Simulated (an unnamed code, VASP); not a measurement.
## BeS in VASP and in the unnamed code

```
CELL_PARAMETERS angstrom
0.00000 2.43431 2.43431
2.42116 0.00000 2.43431
2.42116 2.43431 0.00000
ATOMIC_POSITIONS crystal
Be 0.00000 0.00000 0.00000
S 0.25000 0.25000 0.25000
```

Change from the starting cell: uniaxial_x strain -0.5%.

Alike in both runs: task single point; functional HSE06; k mesh 6 × 6 × 6; no spin polarisation.

|  | VASP | unnamed code |
| --- | --- | --- |
| version | VASP 6.6.1 | unnamed code |
| potentials or method | VASP PAW PBE potentials, release 64 (Be, S) | plane waves, PAW |
| plane-wave cutoff (eV) | 520 | 420 |
| occupations | gaussian, width 0.01 eV | fixed |
| valence electrons in the cell | 8 | 8 |

```csv
,VASP,unnamed code,unnamed code less VASP
gap on the k mesh at the Fermi level (eV),4.02,4.02,+0.009
pressure (GPa),-0.5,-0.4,+0.14
"traceless stress, the component that is largest in VASP (GPa)",0.37,0.37,0.000
```

The unnamed code's warnings: stress exchange threshold loose, stress scf threshold loose.
